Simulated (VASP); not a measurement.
**Ti14Sn (a cell with a defect): single point with PBEsol**

The system is Ti14Sn (a cell with a defect).

```
CELL_PARAMETERS angstrom
5.87871 0.00000 0.00000
-2.93936 5.09112 0.00000
0.00000 0.00000 9.29704
ATOMIC_POSITIONS crystal
Ti 0.16261 0.33338 0.11900
Ti 0.33621 0.15682 0.87633
Ti 0.17165 0.82695 0.12170
Ti 0.33777 0.66914 0.38232
Ti 0.14767 0.81862 0.62784
Ti 0.33431 0.65863 0.87113
Ti 0.66611 0.32442 0.12062
Ti 0.82666 0.16383 0.38026
Ti 0.66545 0.35376 0.62750
Ti 0.84040 0.16930 0.87002
Ti 0.66356 0.83791 0.11606
Ti 0.82819 0.66634 0.36907
Ti 0.67904 0.83406 0.62683
Ti 0.83558 0.66375 0.87661
Sn 0.32344 0.16804 0.37945
```

```
Program             : VASP 6.6.1
Task                : single point
Functional          : PBEsol
Potentials or basis : VASP PAW PBE potentials, release 64 (Ti_sv, Sn_d)
Cutoff              : 400 eV
k mesh              : 4 × 4 × 2
Occupations         : methfessel-paxton, width 0.1 eV
Spin                : no spin polarisation
```

The pressure is -6.0 GPa, the largest force is 0.089 eV/Å and the band gap on the k mesh is zero (bands 91 and 92 overlap by 0.60 eV).

Forces in eV/Å, atoms in the order of the input:
```
Ti  -0.003  0.000 -0.019
Ti   0.036 -0.028  0.049
Ti   0.029  0.002 -0.015
Ti   0.022  0.036 -0.035
Ti  -0.055 -0.010  0.001
Ti  -0.009  0.051  0.073
Ti   0.021 -0.027 -0.019
Ti  -0.022 -0.032 -0.029
Ti  -0.002  0.053  0.012
Ti  -0.045 -0.015  0.063
Ti  -0.032  0.012 -0.025
Ti  -0.016  0.008  0.032
Ti   0.044 -0.034  0.002
Ti   0.012 -0.001 -0.034
Sn   0.022 -0.015 -0.055
```

Stress tensor (GPa, compression positive):
```
-5.87  0.12  0.34
 0.12 -5.59  0.01
 0.34  0.01 -6.67
```

Levels at points of the mesh, in eV from the Fermi level:
```tsv
k point	band 87	band 88	band 89	band 90	band 91	band 92	band 93	band 94	band 95	band 96
(0.00, 0.00, 0.00)	-0.34	-0.33	-0.25	0.05	0.47	0.54	0.58	0.62	0.62	0.72
(0.50, 0.00, 0.00)	-0.42	-0.35	-0.28	-0.18	-0.13	0.00	0.12	0.17	0.20	0.26
(0.00, 0.50, 0.00)	-0.41	-0.36	-0.28	-0.15	-0.14	-0.01	0.12	0.16	0.21	0.23
(0.50, 0.50, 0.00)	-0.40	-0.34	-0.33	-0.25	-0.14	-0.08	0.07	0.12	0.21	0.25
(0.00, 0.00, 0.50)	-0.53	-0.44	-0.40	-0.02	0.36	0.41	0.57	0.71	0.73	0.74
(0.50, 0.00, 0.50)	-0.53	-0.30	-0.27	-0.19	-0.07	0.11	0.15	0.16	0.29	0.39
(0.00, 0.50, 0.50)	-0.52	-0.30	-0.24	-0.19	-0.07	0.07	0.15	0.20	0.31	0.39
(0.50, 0.50, 0.50)	-0.47	-0.33	-0.28	-0.21	-0.18	-0.07	0.16	0.26	0.30	0.42
```

It took 34 min on 1 thread of Intel Xeon 8259CL, with other jobs on the host, peak memory 0.47 GiB.

Caveat: the PAW data sets were made with another functional, which shifts forces and pressure a little; spin-orbit coupling is left out, which moves the levels of the heavy elements.
